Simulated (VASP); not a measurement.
# BaTiO3 (R3m) in VASP: settings compared

BaTiO3 is run at these levels: r2SCAN, RPBE; tasks: single point.

Everything below comes from runs of VASP 6.6.1. Logs are shortened: lines on timing, memory, paths and dates and some standing lists are left out, and cuts for length are marked.

## Step 1: The cell of the first run

It takes space group R3m (No. 160, trigonal). The conventional cell has a = 5.655 Å, b = 5.655 Å, c = 6.955 Å, α = 90.00°, β = 90.00°, γ = 120.00°. Within 3.7 Å of Ba (site symmetry 3m) lie 12 O at 2.79 to 2.89 Å and 8 Ti at 3.37 to 3.59 Å. Within 2.5 Å of Ti (site symmetry 3m) lie 6 O at 1.87 to 2.14 Å. O (site symmetry m) has 2 Ti at 1.87 to 2.14 Å within 2.5 Å.

## Step 2: Single point, r2SCAN

POSCAR reads:

```
BaTiO3
1.0
    2.8273665000      1.6323808099      2.3183933333
   -2.8273665000      1.6323808099      2.3183933333
    0.0000000000     -3.2647616197      2.3183933333
Ba Ti O
1 1 3
Direct
    0.0000000000      0.0000000000      0.0000000000
    0.4845003333      0.4845003333      0.4845003333
    0.5086005000      0.5086005000      0.0175000000
    0.0175000000      0.5086005000      0.5086005000
    0.5086005000      0.0175000000      0.5086005000
```

INCAR.step1 reads:

```
PREC = Accurate ; ENCUT = 1480
ISMEAR = 0 ; SIGMA = 0.01
LREAL = F ; LASPH = T
NELM = 120 ; NBANDS = 28
GGA = PE ; ALGO = Normal
EDIFF = 1E-5 ; LWAVE = T
LCHARG = F ; GGA_COMPAT = F
```

INCAR.step2 reads:

```
PREC = Accurate ; ENCUT = 1480
EDIFF = 1E-6 ; ISMEAR = 0
SIGMA = 0.01 ; LREAL = F
LASPH = T ; NELM = 120
ALGO = Normal ; ISIF = 2
LWAVE = F ; LCHARG = F
METAGGA = R2SCAN ; LMIXTAU = T
NBANDS = 28 ; ISTART = 1
GGA_COMPAT = F
```

KPOINTS reads:

```
Automatic mesh
0
Gamma
  4 4 4
  0.5 0.5 0.5
```

Potentials or basis: VASP PAW PBE potentials, release 64 (Ba_sv, Ti_sv, O_h).

Launch:

```sh
> cat potpaw_PBE.64/Ba_sv/POTCAR potpaw_PBE.64/Ti_sv/POTCAR potpaw_PBE.64/O_h/POTCAR > POTCAR
> cp INCAR.step1 INCAR
> mpirun -np 1 vasp_std > vasp.out
> cp INCAR.step2 INCAR
> mpirun -np 1 vasp_std > vasp.out
```

OUTCAR:

```text
PREC = Accurate
   ENCUT = 1480
   EDIFF = 1E-6
   ISMEAR = 0
   LREAL = F
   LASPH = T
   NELM = 120
   ISIF = 2
   METAGGA = R2SCAN
   ISTART = 1

 ion  position               nearest neighbor table
   1  0.000  0.000  0.000-   4 2.79   5 2.79   3 2.79   5 2.83   4 2.83   4 2.83   5 2.83   3 2.83
                             3 2.83   4 2.89   5 2.89   3 2.89   2 3.37   2 3.43   2 3.43   2 3.43
   2  0.485  0.485  0.485-   3 1.87   4 1.87   5 1.87   3 2.14   4 2.14   5 2.14   1 3.37   1 3.43
                             1 3.43   1 3.43   1 3.50   1 3.50   1 3.50   1 3.59
   3  0.509  0.509  0.017-   2 1.87   2 2.14   1 2.79   1 2.83   1 2.83   1 2.89
   4  0.017  0.509  0.509-   2 1.87   2 2.14   1 2.79   1 2.83   1 2.83   1 2.89
   5  0.509  0.017  0.509-   2 1.87   2 2.14   1 2.79   1 2.83   1 2.83   1 2.89

  LATTYP: Found a trigonal (rhomboedric) cell.
 ALAT       =     4.0041998054
 COS(alpha) =     0.0028448624

  Lattice vectors:

 A1 = (   2.8273665000,   1.6323808099,   2.3183933333)
 A2 = (  -2.8273665000,   1.6323808099,   2.3183933333)
 A3 = (   0.0000000000,  -3.2647616197,   2.3183933333)

Analysis of symmetry for initial positions (statically):
=====================================================================
 Subroutine PRICEL returns:
 Original cell was already a primitive cell.

 Routine SETGRP: Setting up the symmetry group for a
 trigonal (rhombohedral) supercell.

 Subroutine GETGRP returns: Found  6 space group operations
 (whereof  6 operations were pure point group operations)
 out of a pool of 12 trial point group operations.

The static configuration has the point symmetry C_3v.

Analysis of symmetry for dynamics (positions and initial velocities):
=====================================================================
 Subroutine PRICEL returns:
 Original cell was already a primitive cell.

 Routine SETGRP: Setting up the symmetry group for a
 trigonal (rhombohedral) supercell.

 Subroutine GETGRP returns: Found  6 space group operations
 (whereof  6 operations were pure point group operations)
 out of a pool of 12 trial point group operations.

The dynamic configuration has the point symmetry C_3v.

 Subroutine INISYM returns: Found  6 space group operations
 (whereof  6 operations are pure point group operations),
 and found     1 'primitive' translations

----------------------------------------------------------------------------------------

                                     Primitive cell

  volume of cell :      64.2010

  direct lattice vectors                    reciprocal lattice vectors
     2.827366500  1.632380810  2.318393333     0.176843009  0.102100359  0.143777731
    -2.827366500  1.632380810  2.318393333    -0.176843009  0.102100359  0.143777731
     0.000000000 -3.264761620  2.318393333     0.000000000 -0.204200718  0.143777731

  length of vectors
     4.004199805  4.004199805  4.004199805     0.249739803  0.249739803  0.249739803

  position of ions in fractional coordinates (direct lattice)
     0.000000000  0.000000000  0.000000000
     0.484500333  0.484500333  0.484500333
     0.508600500  0.508600500  0.017500000
     0.017500000  0.508600500  0.508600500
     0.508600500  0.017500000  0.508600500

  ion indices of the primitive-cell ions
   primitive index   ion index
                 1           1
                 2           2
                 3           3
                 4           4
                 5           5

----------------------------------------------------------------------------------------

 KPOINTS: Automatic mesh

Automatic generation of k-mesh.
 Grid dimensions read from file:
 generate k-points for:    4    4    4

 Generating k-lattice:

  Cartesian coordinates                     Fractional coordinates (reciprocal lattice)
     0.044210752  0.025525090  0.035944433     0.250000000  0.000000000  0.000000000
    -0.044210752  0.025525090  0.035944433     0.000000000  0.250000000  0.000000000
     0.000000000 -0.051050179  0.035944433     0.000000000  0.000000000  0.250000000

  Length of vectors
     0.062434951  0.062434951  0.062434951

  Shift w.r.t. Gamma in fractional coordinates (k-lattice)
     0.500000000  0.500000000  0.500000000

 Subroutine IBZKPT returns following result:
 ===========================================

 Found     10 irreducible k-points:

 Following reciprocal coordinates:
            Coordinates               Weight
  0.125000  0.125000  0.125000      2.000000
  0.375000  0.125000  0.125000      6.000000
 -0.375000  0.125000  0.125000      6.000000
 -0.125000  0.125000  0.125000      6.000000
  0.375000  0.375000  0.125000      6.000000
 -0.375000  0.375000  0.125000     12.000000
 -0.125000  0.375000  0.125000     12.000000
 -0.375000 -0.375000  0.125000      6.000000
  0.375000  0.375000  0.375000      2.000000
 -0.375000  0.375000  0.375000      6.000000
   k-points           NKPTS =     10   k-points in BZ     NKDIM =     10   number of bands    NBANDS=     28
   number of dos      NEDOS =    301   number of ions     NIONS =      5
   total plane-waves  NPLWV = 125000
   dimension x,y,z NGX =    50 NGY =   50 NGZ =   50
   dimension x,y,z NGXF=   100 NGYF=  100 NGZF=  100
   ions per type =               1   1   3
   NGX,Y,Z   is equivalent  to a cutoff of  20.76, 20.76, 20.76 a.u.
   NGXF,Y,Z  is equivalent  to a cutoff of  41.52, 41.52, 41.52 a.u.
 SYSTEM =  unknown system
   PREC   = accura    normal or accurate (medium, high low for compatibility)
   ISTART =      1    job   : 0-new  1-cont  2-samecut
   ICHARG =      0    charge: 1-file 2-atom 10-const
   ISPIN  =      1    spin polarized calculation?
   LNONCOLLINEAR =      F non collinear calculations
   LSORBIT =      F    spin-orbit coupling
   LASPH  =      T    aspherical Exc in radial PAW
   ENCUT  = 1480.0 eV 108.78 Ry   10.43 a.u.  12.56 12.56 12.56*2*pi/ulx,y,z
   NELM   =    120;   NELMIN=  2; NELMDL=  0     # of ELM steps
   EDIFF  = 0.1E-05   stopping-criterion for ELM
   LREAL  =      F    real-space projection
   EDIFFG = 0.1E-04   stopping-criterion for IOM
   NSW    =      0    number of steps for IOM
   IBRION =     -1    ionic relax: 0-MD 1-quasi-New 2-CG
   NFREE  =      0    steps in history (QN), initial steepest desc. (CG)
   ISIF   =      2    stress and relaxation
   ISYM   =      2    0-nonsym 1-usesym 2-fastsym
   POTIM  = 0.5000    time-step for ionic-motion
   TEBEG  =    0.0;   TEEND  =   0.0 temperature during run
   PSTRESS=    0.0 pullay stress
   NELECT =      40.0000    total number of electrons
   NUPDOWN=      -1.0000    fix difference up-down
   EMIN   =  10.00;   EMAX   =-10.00  energy-range for DOS
   EFERMI =   0.00;   METHOD = LEGACY
   ISMEAR =     0;   SIGMA  =   0.01  broadening in eV -4-tet -1-fermi 0-gaus
   EFERMI_NEDOS =   21; number of points for ismear=-14 and -15
   IALGO  =     38    algorithm
   IMIX   =      4    mixing-type and parameters
     AMIX     =   0.40;   BMIX     =  1.00
     AMIX_MAG =   1.60;   BMIX_MAG =  1.00
  volume/ion in A,a.u.               =      12.84        86.65
  Fermi-wavevector in a.u.,A,eV,Ry     =   1.398237  2.642285 26.600304  1.955067
  Thomas-Fermi vector in A             =   2.521415
   LORBIT       =      0    0 simple, 1 ext, 2 COOP (PROOUT), +10 PAW based schemes
   METAGGA = R2SCAN    functional components
   LHFCALC =     F    Hartree Fock is set to
   AEXX    =    0.0000 exact exchange contribution
   IVDW    =     0    specifies the selected vdW correction
   LEPSILON=     F    determine dielectric tensor
   LRPA    =     F    only Hartree local field effects (RPA)
 non-spin polarized calculation
 Gauss-broadening in eV      SIGMA  =   0.01
  energy-cutoff  :     1480.00
  volume of cell :       64.20
 maximum number of plane-waves:      8325
 NGX is ok and might be reduce to    50

 number of electron      40.0000000 magnetization

 Free energy of the ion-electron system (eV)
  ---------------------------------------------------
  ext. energy  EPLUGINS =         0.00000000
  ---------------------------------------------------
  free energy    TOTEN  =       -74.30522892 eV

  energy without entropy =      -74.30522892  energy(sigma->0) =      -74.30522892

 E-fermi :   3.7100     XC(G=0): -11.8961

 val. band max:        3.6359877237   @ k =   0.3750   0.3750   0.3750
 cond. band min:       6.8158923610   @ k =  -0.1250   0.1250   0.1250
 fundamental gap:      3.1799046372
 Fermi energy:         3.7099600494

 k-point     1 :       0.1250    0.1250    0.1250
  band No.  band energies     occupation
      1     -54.6869      2.00000
      2     -29.8992      2.00000
      3     -29.8992      2.00000
      4     -29.8983      2.00000
      5     -21.5950      2.00000
      6     -13.9580      2.00000
[... 20 lines left out ...]
     27      10.2947      0.00000
     28      12.6821      0.00000

 k-point     2 :       0.3750    0.1250    0.1250
  band No.  band energies     occupation
      1     -54.6862      2.00000
      2     -29.9401      2.00000
      3     -29.8977      2.00000
      4     -29.8969      2.00000
      5     -21.5136      2.00000
      6     -14.0248      2.00000
[... 20 lines left out ...]
     27      12.0266      0.00000
     28      13.2012      0.00000

 k-point     3 :      -0.3750    0.1250    0.1250
  band No.  band energies     occupation
      1     -54.6862      2.00000
      2     -29.9402      2.00000
      3     -29.8977      2.00000
      4     -29.8968      2.00000
      5     -21.5129      2.00000
      6     -14.0273      2.00000
[... 20 lines left out ...]
     27      12.0185      0.00000
     28      13.1989      0.00000

 k-point     4 :      -0.1250    0.1250    0.1250
  band No.  band energies     occupation
      1     -54.6869      2.00000
      2     -29.9004      2.00000
      3     -29.8992      2.00000
      4     -29.8972      2.00000
      5     -21.5943      2.00000
      6     -13.9601      2.00000
[... 144 lines left out ...]
     27      12.7395      0.00000
     28      13.4116      0.00000

 k-point     9 :       0.3750    0.3750    0.3750
  band No.  band energies     occupation
      1     -54.6846      2.00000
      2     -29.9364      2.00000
      3     -29.9364      2.00000
      4     -29.9349      2.00000
      5     -21.4027      2.00000
      6     -13.3767      2.00000
[... 20 lines left out ...]
     27      12.3689      0.00000
     28      12.3689      0.00000

 k-point    10 :      -0.3750    0.3750    0.3750
  band No.  band energies     occupation
      1     -54.6846      2.00000
      2     -29.9375      2.00000
      3     -29.9365      2.00000
      4     -29.9339      2.00000
      5     -21.4024      2.00000
      6     -13.3718      2.00000
[... 20 lines left out ...]
     27      12.2807      0.00000
     28      12.4085      0.00000

------------------------ aborting loop because EDIFF is reached ----------------------------------------

  FORCE on cell =-STRESS in cart. coord.  units (eV):
  Direction    XX          YY          ZZ          XY          YZ          ZX
  --------------------------------------------------------------------------------------
  -------------------------------------------------------------------------------------
  Total        1.5399727      1.5399727      1.4783130      0.0000000      0.0000000      0.0000000
  in kB       38.4309958     38.4309958     36.8922391      0.0000000      0.0000000      0.0000000
  external PRESSURE =      37.9180769 kB  Pullay stress =       0.0000000 kB

 VOLUME and BASIS-vectors are now :
 -----------------------------------------------------------------------------
  energy-cutoff  :     1480.00
  volume of cell :       64.20
      direct lattice vectors                 reciprocal lattice vectors
     2.827366500  1.632380810  2.318393333     0.176843009  0.102100359  0.143777731
    -2.827366500  1.632380810  2.318393333    -0.176843009  0.102100359  0.143777731
     0.000000000 -3.264761620  2.318393333     0.000000000 -0.204200718  0.143777731

 POSITION                                       TOTAL-FORCE (eV/Angst)
 -----------------------------------------------------------------------------------
      0.00000      0.00000      0.00000         0.000000     -0.000000     -0.113562
      0.00000      0.00000      3.36979         0.000000      0.000000      0.286862
      0.00000      1.60333      2.39884         0.000000      0.097383     -0.057767
     -1.38852     -0.80166      2.39884        -0.084336     -0.048691     -0.057767
      1.38852     -0.80166      2.39884         0.084336     -0.048691     -0.057767
 -----------------------------------------------------------------------------------
    total drift:                                0.000000     -0.000001      0.002328

  FREE ENERGIE OF THE ION-ELECTRON SYSTEM (eV)
  ---------------------------------------------------
  free  energy   TOTEN  =       -74.3052289186 eV

  energy  without entropy=      -74.3052289186  energy(sigma->0) =      -74.30522892
```

Run time: 3.9 min. Hardware: 1 thread of Intel Xeon Platinum 8488C (Sapphire Rapids), shared host; peak memory 0.43 GiB.

What came out:

```yaml
Free_energy: -74.3052 eV
Pressure: 3.8 GPa
Largest_force: 0.287 eV/Å
Band_gap_on_the_k_mesh: 3.18 eV (least direct gap 3.47 eV)
```

Forces on the atoms (eV/Å):
```
Ba   0.000  0.000 -0.114
Ti   0.000  0.000  0.287
O    0.000  0.097 -0.058
O   -0.084 -0.049 -0.058
O    0.084 -0.049 -0.058
```

Stress tensor (GPa, compression positive):
```
3.84 0.00 0.00
0.00 3.84 0.00
0.00 0.00 3.69
```

Levels at points of the mesh, in eV from the valence-band top:
```csv
k point,band 17,band 18,band 19,band 20,band 21,band 22,band 23,band 24
"(0.12, 0.12, 0.12)",-1.12,-0.77,-0.45,-0.45,3.36,3.36,3.39,5.58
```

Caveat: the cell stands under pressure; the PAW data sets were made with another functional, which shifts forces and pressure a little; spin-orbit coupling is left out, which moves the levels of the heavy elements; a shifted mesh leaves out Γ, where band edges can lie. A k mesh can miss the band edges.

## Step 3: Single point, RPBE

INCAR reads:

```
SYSTEM = BaTiO3
PREC = Accurate ; ENCUT = 1340
EDIFF = 1E-6 ; ISMEAR = 0
SIGMA = 0.01 ; LREAL = .False.
LASPH = .True. ; NELM = 120
ALGO = Normal ; ISIF = 2
LWAVE = .False. ; LCHARG = .False.
GGA = RP ; NBANDS = 28
GGA_COMPAT = .False.
```

KPOINTS is that of step 2.

POSCAR is that of step 2.

Potentials or basis: VASP PAW PBE potentials, release 64 (Ba_sv, Ti_sv, O_h).

Launch:

```sh
> cat potpaw_PBE.64/Ba_sv/POTCAR potpaw_PBE.64/Ti_sv/POTCAR potpaw_PBE.64/O_h/POTCAR > POTCAR
> mpirun -np 1 vasp_std > vasp.out
```

Run time: 92 s. Hardware: 1 thread of Intel Xeon Platinum 8259CL at 2.50GHz (Skylake/Cascade Lake), shared host; peak memory 0.37 GiB.

The run converged. Its results:

| Quantity | Value |
| --- | --- |
| Free energy | -37.9156 eV |
| Pressure | 10.9 GPa |
| Largest force | 0.230 eV/Å |
| Band gap on the k mesh | 2.81 eV (least direct gap 3.10 eV) |

Forces in eV/Å, atoms in the order of the input:
```
Ba   0.000  0.000 -0.099
Ti   0.000  0.000  0.230
O    0.000  0.148 -0.043
O   -0.128 -0.074 -0.043
O    0.128 -0.074 -0.043
```

Stress tensor (GPa, compression positive):
```
10.99  0.00  0.00
 0.00 10.99  0.00
 0.00  0.00 10.79
```

Levels at points of the mesh, in eV from the valence-band top:
```
           k point  band 17  band 18  band 19  band 20  band 21  band 22  band 23  band 24
(0.12, 0.12, 0.12)    -1.11    -0.74    -0.44    -0.44     2.99     2.99     3.02     5.24
```

Caveat: the cell stands under pressure; the PAW data sets were made with another functional, which shifts forces and pressure a little; spin-orbit coupling is left out, which moves the levels of the heavy elements; a shifted mesh leaves out Γ, where band edges can lie. A k mesh can miss the band edges.
